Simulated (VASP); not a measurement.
# W12C12SO2 in VASP: single point with PBE+D3(BJ)

Aim: the single point of W12C12SO2 with PBE+D3(BJ).

Program: VASP 6.6.1. These are calculated values, not measurements. Logs are shortened: lines on timing, memory, paths and dates and some standing lists are left out, and cuts for length are marked.

## 1. The cell of the first run

The cell holds a slab with vacuum, 27 atoms: a = 5.665 Å, b = 5.804 Å, c = 26.153 Å, α = 90.00°, β = 90.00°, γ = 90.00°.

## 2. Single point, PBE+D3(BJ)

INCAR

```
SYSTEM = W12C12SO2
ALGO     = Normal         ! electronic algorithm
DIPOL    = 0.5 0.5 0.439
EDIFF    = 1E-6           ! SCF threshold, eV
ENCUT    = 520            ! plane-wave cutoff, eV
GGA      = PE             ! functional
IDIPOL   = 3            
ISIF     = 2              ! what is computed and relaxed
ISMEAR   = 0              ! smearing method
IVDW     = 12             ! dispersion correction
LASPH    = .TRUE.         ! aspherical terms in the spheres
LCHARG   = .TRUE.         ! write CHGCAR
LDIPOL   = .TRUE.       
LELF     = .TRUE.         ! ELF
LREAL    = Auto         
LVACPOTAV= .TRUE.       
LVHAR    = .TRUE.       
LWAVE    = .FALSE.        ! write WAVECAR
NBANDS   = 136            ! bands
NELM     = 80             ! most SCF steps
PREC     = Accurate       ! precision mode
SIGMA    = 0.1            ! smearing width, eV
```

KPOINTS

```
k-points
0
G
  4 3 1
  0 0 0
```

POSCAR

```
W12C12SO2
1.0
    5.6653313018      0.0000000000      0.0000000000
    0.0000000000      5.8038113749      0.0000000000
    0.0000000000      0.0000000000     26.1526561044
C W O S
12 12 2 1
Direct
    0.2500000000      0.0000000000      0.3058962718
    0.2500000000      0.5000000000      0.3058962718
    0.7500000000      0.0000000000      0.3058962718
    0.7500000000      0.5000000000      0.3058962718
    0.2500000000      0.7500000000      0.4019906813
    0.2500000000      0.2500000000      0.4019906813
    0.7500000000      0.7500000000      0.4019906813
    0.7500000000      0.2500000000      0.4019906813
    0.2491509131      0.4995309372      0.4967225785
    0.2490139576      0.0030922917      0.5007501029
    0.7490331386      0.5000306837      0.4979929593
    0.7490695572     -0.0015999759      0.4987624897
    0.0000000000      0.7500000000      0.3379277417
    0.0000000000      0.2500000000      0.3379277417
    0.5000000000      0.7500000000      0.3379277417
    0.5000000000      0.2500000000      0.3379277417
   -0.0014394651      0.4985828607      0.4344494752
    0.0003977302      0.0009433051      0.4345125777
    0.5003570955      0.4985810533      0.4344718896
    0.4987618940      0.0009065067      0.4345208338
   -0.0042177175      0.2503227456      0.5317259304
   -0.0027981409      0.7503342654      0.5279519129
    0.5018374790      0.2502966384      0.5317084832
    0.5011143612      0.7503353721      0.5279904772
   -0.2516887964      0.2319769760      0.5845908753
   -0.7502755021      0.5391664312      0.6450973896
   -0.7509711522      0.5163393515      0.5887140275
```

Potentials or basis: VASP PAW PBE potentials, release 64 (C, W_sv, O, S).

Run with:

```bash
$ cat potpaw_PBE.64/C/POTCAR potpaw_PBE.64/W_sv/POTCAR potpaw_PBE.64/O/POTCAR potpaw_PBE.64/S/POTCAR > POTCAR
$ mpirun -np 1 vasp_std > vasp.out
```

OUTCAR:

```text
SYSTEM = W12C12SO2
   EDIFF = 1E-6
   ENCUT = 520
   GGA = PE
   ISIF = 2
   ISMEAR = 0
   IVDW = 12
   LASPH = .TRUE.
   LREAL = Auto
   NELM = 80
   PREC = Accurate
 IVDW          = 12

 ion  position               nearest neighbor table
   1  0.250  0.000  0.306-  13 2.19  14 2.19  15 2.19  16 2.19
   2  0.250  0.500  0.306-  13 2.19  14 2.19  15 2.19  16 2.19
   3  0.750  0.000  0.306-  13 2.19  14 2.19  15 2.19  16 2.19
   4  0.750  0.500  0.306-  13 2.19  14 2.19  15 2.19  16 2.19
   5  0.250  0.750  0.402-  13 2.19  15 2.19  20 2.20  18 2.20  19 2.21  17 2.21
   6  0.250  0.250  0.402-  20 2.19  18 2.19  14 2.19  16 2.19  19 2.19  17 2.20
   7  0.750  0.750  0.402-  13 2.19  15 2.19  17 2.20  19 2.20  18 2.20  20 2.21
   8  0.750  0.250  0.402-  17 2.19  19 2.19  14 2.19  16 2.19  18 2.20  20 2.20
   9  0.249  0.500  0.497-  17 2.16  19 2.16  22 2.20  24 2.20  23 2.23  21 2.23  27 2.41
  10  0.249  0.003  0.501-  22 2.17  24 2.17  23 2.18  21 2.18  18 2.23  20 2.24
  11  0.749  0.500  0.498-  24 2.17  22 2.17  19 2.18  17 2.18  21 2.20  23 2.20
  12  0.749  0.998  0.499-  24 2.15  22 2.15  20 2.20  21 2.20  23 2.20  18 2.20
  13  0.000  0.750  0.338-   5 2.19   7 2.19   3 2.19   4 2.19   1 2.19   2 2.19  15 2.83  15 2.83
                            14 2.90  14 2.90  17 2.92  18 2.92
  14  0.000  0.250  0.338-   6 2.19   8 2.19   3 2.19   4 2.19   1 2.19   2 2.19  16 2.83  16 2.83
                            13 2.90  13 2.90  17 2.91  18 2.91
  15  0.500  0.750  0.338-   5 2.19   7 2.19   3 2.19   4 2.19   1 2.19   2 2.19  13 2.83  13 2.83
                            16 2.90  16 2.90  20 2.92  19 2.92
  16  0.500  0.250  0.338-   6 2.19   8 2.19   3 2.19   4 2.19   1 2.19   2 2.19  14 2.83  14 2.83
                            15 2.90  15 2.90  19 2.91  20 2.91
  17  0.999  0.499  0.434-   9 2.16  11 2.18   8 2.19   6 2.20   7 2.20   5 2.21  19 2.82  19 2.84
                            22 2.85  18 2.89  14 2.91  18 2.92  13 2.92  21 2.92
  18  0.000  0.001  0.435-   6 2.19   8 2.20   5 2.20  12 2.20   7 2.20  10 2.23  20 2.82  20 2.84
                            22 2.84  17 2.89  14 2.91  17 2.92  13 2.92  21 2.93
  19  0.500  0.499  0.434-   9 2.16  11 2.18   8 2.19   6 2.19   7 2.20   5 2.21  17 2.82  17 2.84
                            24 2.85  20 2.89  16 2.91  20 2.92  15 2.92  23 2.92
  20  0.499  0.001  0.435-   6 2.19   5 2.20  12 2.20   8 2.20   7 2.21  10 2.24  18 2.82  18 2.84
                            24 2.84  19 2.89  16 2.91  19 2.92  15 2.92  23 2.92
  21  0.996  0.250  0.532-  25 1.97  10 2.18  11 2.20  12 2.20   9 2.23  27 2.58  23 2.80  23 2.87
                            22 2.90  22 2.90  17 2.92  18 2.93
  22  0.997  0.750  0.528-  12 2.15  10 2.17  11 2.17   9 2.20  27 2.53  24 2.81  18 2.84  17 2.85
                            24 2.85  21 2.90  21 2.90
  23  0.502  0.250  0.532-  25 1.97  10 2.18  11 2.20  12 2.20   9 2.23  27 2.58  21 2.80  21 2.87
                            24 2.90  24 2.90  19 2.92  20 2.92
  24  0.501  0.750  0.528-  12 2.15  11 2.17  10 2.17   9 2.20  27 2.53  22 2.81  20 2.84  19 2.85
                            22 2.85  23 2.90  23 2.90
  25  0.748  0.232  0.585-  23 1.97  21 1.97
  26  0.250  0.539  0.645-  27 1.48
  27  0.249  0.516  0.589-  26 1.48   9 2.41  22 2.53  24 2.53  23 2.58  21 2.58

  LATTYP: Found a simple orthorhombic cell.
 ALAT       =     5.6653313018
 B/A-ratio  =     1.0244434201
 C/A-ratio  =     4.6162624410

  Lattice vectors:

 A1 = (   5.6653313018,   0.0000000000,   0.0000000000)
 A2 = (   0.0000000000,   5.8038113749,   0.0000000000)
 A3 = (   0.0000000000,   0.0000000000,  26.1526561044)

Analysis of symmetry for initial positions (statically):
=====================================================================
 Subroutine PRICEL returns:
 Original cell was already a primitive cell.

 Routine SETGRP: Setting up the symmetry group for a
 simple orthorhombic supercell.

 Subroutine GETGRP returns: Found  1 space group operations
 (whereof  1 operations were pure point group operations)
 out of a pool of  8 trial point group operations.

The static configuration has the point symmetry C_1 .

Analysis of symmetry for dynamics (positions and initial velocities):
=====================================================================
 Subroutine PRICEL returns:
 Original cell was already a primitive cell.

 Routine SETGRP: Setting up the symmetry group for a
 simple orthorhombic supercell.

 Subroutine GETGRP returns: Found  1 space group operations
 (whereof  1 operations were pure point group operations)
 out of a pool of  8 trial point group operations.

The dynamic configuration has the point symmetry C_1 .

 Subroutine INISYM returns: Found  1 space group operations
 (whereof  1 operations are pure point group operations),
 and found     1 'primitive' translations

[... 90 lines left out ...]

  Shift w.r.t. Gamma in fractional coordinates (k-lattice)
     0.000000000  0.000000000  0.000000000

 Subroutine IBZKPT returns following result:
 ===========================================

 Found      7 irreducible k-points:

 Following reciprocal coordinates:
            Coordinates               Weight
  0.000000  0.000000  0.000000      1.000000
  0.250000  0.000000  0.000000      2.000000
  0.500000  0.000000  0.000000      1.000000
  0.000000  0.333333  0.000000      2.000000
  0.250000  0.333333  0.000000      2.000000
  0.250000 -0.333333  0.000000      2.000000
  0.500000  0.333333  0.000000      2.000000
   k-points           NKPTS =      7   k-points in BZ     NKDIM =      7   number of bands    NBANDS=    136
   number of dos      NEDOS =    301   number of ions     NIONS =     27
   total plane-waves  NPLWV = 395136
   dimension x,y,z NGX =    42 NGY =   48 NGZ =  196
   dimension x,y,z NGXF=    84 NGYF=   96 NGZF=  392
   ions per type =              12  12   2   1
   NGX,Y,Z   is equivalent  to a cutoff of  12.32, 13.75, 12.46 a.u.
   NGXF,Y,Z  is equivalent  to a cutoff of  24.65, 27.50, 24.92 a.u.
 SYSTEM =  W12C12SO2
   PREC   = accura    normal or accurate (medium, high low for compatibility)
   ISTART =      0    job   : 0-new  1-cont  2-samecut
   ICHARG =      2    charge: 1-file 2-atom 10-const
   ISPIN  =      1    spin polarized calculation?
   LNONCOLLINEAR =      F non collinear calculations
   LSORBIT =      F    spin-orbit coupling
   LASPH  =      T    aspherical Exc in radial PAW
   ENCUT  =  520.0 eV  38.22 Ry    6.18 a.u.  10.53 10.79 48.63*2*pi/ulx,y,z
   NELM   =     80;   NELMIN=  2; NELMDL= -5     # of ELM steps
   EDIFF  = 0.1E-05   stopping-criterion for ELM
   LREAL  =      T    real-space projection
   EDIFFG = 0.1E-04   stopping-criterion for IOM
   NSW    =      0    number of steps for IOM
   IBRION =     -1    ionic relax: 0-MD 1-quasi-New 2-CG
   NFREE  =      0    steps in history (QN), initial steepest desc. (CG)
   ISIF   =      2    stress and relaxation
   ISYM   =      2    0-nonsym 1-usesym 2-fastsym
   POTIM  = 0.5000    time-step for ionic-motion
   TEBEG  =    0.0;   TEEND  =   0.0 temperature during run
   PSTRESS=    0.0 pullay stress
   NELECT =     234.0000    total number of electrons
   NUPDOWN=      -1.0000    fix difference up-down
   EMIN   =  10.00;   EMAX   =-10.00  energy-range for DOS
   EFERMI =   0.00;   METHOD = LEGACY
   ISMEAR =     0;   SIGMA  =   0.10  broadening in eV -4-tet -1-fermi 0-gaus
   EFERMI_NEDOS =   21; number of points for ismear=-14 and -15
   IALGO  =     38    algorithm
   IMIX   =      4    mixing-type and parameters
     AMIX     =   0.40;   BMIX     =  1.00
     AMIX_MAG =   1.60;   BMIX_MAG =  1.00
  volume/ion in A,a.u.               =      31.85       214.93
  Fermi-wavevector in a.u.,A,eV,Ry     =   1.060870  2.004753 15.312598  1.125444
  Thomas-Fermi vector in A             =   2.196266
   LORBIT       =      0    0 simple, 1 ext, 2 COOP (PROOUT), +10 PAW based schemes
   GGA     = PE    functional components
   LHFCALC =     F    Hartree Fock is set to
   AEXX    =    0.0000 exact exchange contribution
   IVDW    =    12    specifies the selected vdW correction
   LEPSILON=     F    determine dielectric tensor
   LRPA    =     F    only Hartree local field effects (RPA)
 non-spin polarized calculation
 Gauss-broadening in eV      SIGMA  =   0.10
  energy-cutoff  :      520.00
  volume of cell :      859.91
 maximum number of plane-waves:     23206
   NGX = 21   NGY = 21   NGZ = 97

 dipolmoment           0.000000      0.000000     -0.062789 electrons x Angstroem

 number of electron     234.0000006 magnetization

 dipolmoment           0.000000      0.000000      0.155689 electrons x Angstroem

 Free energy of the ion-electron system (eV)
  ---------------------------------------------------
  ext. energy  EPLUGINS =         0.00000000
  ---------------------------------------------------
  free energy    TOTEN  =      -275.25483199 eV

  energy without entropy =     -275.20023159  energy(sigma->0) =     -275.22753179

 E-fermi :  -0.7092     XC(G=0):  -5.1127

 val. band max:       -0.7153568549   @ k =   0.0000   0.3333   0.0000
 cond. band min:      -0.6839240784   @ k =   0.2500   0.0000   0.0000
 fundamental gap:      0.0314327765
 Fermi energy:        -0.7091598807

 k-point     1 :       0.0000    0.0000    0.0000
  band No.  band energies     occupation
      1     -75.1972      2.00000
      2     -75.1555      2.00000
      3     -74.8342      2.00000
      4     -74.8075      2.00000
      5     -74.7934      2.00000
      6     -74.7731      2.00000
[... 913 lines left out ...]
    128       1.7317      0.00000
    129       1.8873      0.00000
 [bands above 129 left out]

------------------------ aborting loop because EDIFF is reached ----------------------------------------

 Edisp (eV)   -8.41722

 E8    (eV) :    -3.9329

  FORCE on cell =-STRESS in cart. coord.  units (eV):
  Direction    XX          YY          ZZ          XY          YZ          ZX
  --------------------------------------------------------------------------------------
  -------------------------------------------------------------------------------------
  Total     -12.62110    -9.68679    -7.23994    -0.02130     0.02190     0.38304
  in kB     -23.51546   -18.04830   -13.48935    -0.03969     0.04081     0.71367
  external pressure =      -18.35 kB  Pullay stress =        0.00 kB

 VOLUME and BASIS-vectors are now :
 -----------------------------------------------------------------------------
  energy-cutoff  :      520.00
  volume of cell :      859.91
      direct lattice vectors                 reciprocal lattice vectors
     5.665331302  0.000000000  0.000000000     0.176512184  0.000000000  0.000000000
     0.000000000  5.803811375  0.000000000     0.000000000  0.172300569  0.000000000
     0.000000000  0.000000000 26.152656104     0.000000000  0.000000000  0.038237034

 POSITION                                       TOTAL-FORCE (eV/Angst)
 -----------------------------------------------------------------------------------
      1.41633      0.00000      8.00000         0.001402      0.014719      2.454976
      1.41633      2.90191      8.00000         0.000660      0.002088      2.445610
      4.24900      0.00000      8.00000         0.000830      0.009138      2.484628
      4.24900      2.90191      8.00000         0.000767     -0.033024      2.445274
      1.41633      4.35286     10.51312        -0.027720      0.123658      0.035304
      1.41633      1.45095     10.51312        -0.027900     -0.089153      0.013772
[... 19 lines left out ...]
      1.41477      3.12922     16.87101        -0.007151     -0.012576     -0.131767
      1.41083      2.99674     15.39644         0.007149      0.019424      0.188049
 -----------------------------------------------------------------------------------
    total drift:                               -0.006406      0.006285     -0.011726

  FREE ENERGIE OF THE ION-ELECTRON SYSTEM (eV)
  ---------------------------------------------------
  free  energy   TOTEN  =      -283.6720566406 eV

  energy  without entropy=     -283.6174562380  energy(sigma->0) =     -283.64475644

 vacuum level on the upper side and lower side of the slab         6.059         5.202
```

It took 60 min on 1 thread of Intel Xeon 8259CL, shared host; peak memory 1.1 GiB.

Results:

* Free energy: -283.6721 eV
* Largest force: 2.564 eV/Å
* Band gap on the k mesh: zero (bands 117 and 118 overlap by 0.71 eV)
* Dispersion energy per atom: -0.312 eV

Forces in eV/Å, atoms in the order of the input:
```
C    0.001  0.015  2.455
C    0.001  0.002  2.446
C    0.001  0.009  2.485
C    0.001 -0.033  2.445
C   -0.028  0.124  0.035
C   -0.028 -0.089  0.014
C   -0.028  0.245 -0.037
C   -0.032 -0.238 -0.120
C    0.002  0.002  0.008
C    0.013  0.002 -0.003
C    0.011 -0.001  0.032
C    0.017  0.004 -0.002
W   -0.018 -0.071 -2.438
W   -0.061  0.054 -2.562
W    0.005 -0.070 -2.436
W    0.048  0.053 -2.558
W    0.026  0.001  0.011
W    0.006 -0.005  0.014
W    0.015  0.000 -0.009
W    0.004  0.001  0.001
W    0.127 -0.003 -0.054
W   -0.015  0.006  0.048
W   -0.099 -0.002 -0.078
W    0.002  0.009  0.030
O    0.030 -0.021  0.219
O   -0.007 -0.013 -0.132
S    0.007  0.019  0.188
```

Levels at points of the mesh, in eV from the Fermi level:
| k point | band 113 | band 114 | band 115 | band 116 | band 117 | band 118 | band 119 | band 120 |
| --- | --- | --- | --- | --- | --- | --- | --- | --- |
| (0.00, 0.00, 0.00) | -0.31 | -0.28 | -0.17 | -0.12 | 0.32 | 0.41 | 0.50 | 0.55 |
| (0.50, 0.00, 0.00) | -0.92 | -0.38 | -0.31 | 0.23 | 0.35 | 0.36 | 0.50 | 0.60 |

Caveat: the k points lie up to 0.36 Å⁻¹ apart, too coarse for converged energies and pressures of a metal; spin-orbit coupling is left out, which moves the levels of the heavy elements.

The gap in the log of VASP goes by the Fermi energy; the results here count the filled bands.